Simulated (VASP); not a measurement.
Here is a VASP 6.6.1 calculation.

File INCAR:

```
ALGO     = Normal         # electronic algorithm
DIPOL    = 0.5 0.5 0.625
EDIFF    = 1E-6           # SCF threshold, eV
ENCUT    = 520            # plane-wave cutoff, eV
GGA      = PS             # functional
IDIPOL   = 3            
ISIF     = 2              # what is computed and relaxed
ISMEAR   = 0              # smearing method
IVDW     = 12             # dispersion correction
LASPH    = True           # aspherical terms in the spheres
LCHARG   = True           # write CHGCAR
LDIPOL   = True         
LELF     = True           # ELF
LREAL    = False          # projectors in reciprocal space
LVACPOTAV= True         
LVHAR    = True         
LWAVE    = False          # write WAVECAR
NBANDS   = 46             # bands
NELM     = 100            # most SCF steps
PREC     = Accurate       # precision mode
SIGMA    = 0.04           # smearing width, eV
```

File KPOINTS:

```
k-points
0
Gamma
  6 6 1
```

Contents of POSCAR:

```
ZrS2
1.0
    6.2444281070      0.0000000000      0.0000000000
   -3.1222140535      5.4078333728      0.0000000000
    0.0000000000      0.0000000000     24.2400000000
S Zr
6 3
Direct
    0.6666670000      0.6666670000      0.5653843827
    0.3354182747      0.9963910576      0.5653640260
    1.0056982897      0.3354635353      0.5653603349
    0.3363279218      0.3307471966      0.6853888693
    1.0000217174      0.6657132667      0.6853868483
    0.6713139004      1.0020813226      0.6853891262
    0.3358976951      0.6661810241      0.6267684071
    0.0025595263     -0.0004797729      0.6248127258
    0.6692144716      0.3328392414      0.6242103939
```

Potentials or basis: VASP PAW PBE potentials, release 64 (S, Zr_sv).

Run with:

```console
$ cat potpaw_PBE.64/S/POTCAR potpaw_PBE.64/Zr_sv/POTCAR > POTCAR
$ mpirun -np 1 vasp_std > vasp.out
```

Task: What does it give for the band gap on the k mesh?

Result: 0.96 eV.

Task: What does it give for the dispersion energy per atom?

Result: -0.201 eV.

Task: Estimate the largest force.

Result: 0.091 eV/Å.

Forces on the atoms (eV/Å):
```
S    0.038  0.002 -0.083
S   -0.022  0.034 -0.079
S   -0.020 -0.035 -0.078
S    0.004  0.004  0.033
S    0.002 -0.004  0.033
S   -0.003  0.000  0.033
Zr  -0.001  0.000  0.033
Zr   0.001  0.001  0.042
Zr   0.002 -0.001  0.066
```

Caveat: the PAW data sets were made with another functional, which shifts forces and pressure a little.

Run time: the PBEsol+D3(BJ) single point behind this (9 atoms in its input) took 29 min of wall time on one MPI rank of Intel Xeon Platinum 8488C (Sapphire Rapids). The host was shared, so the time is rough.
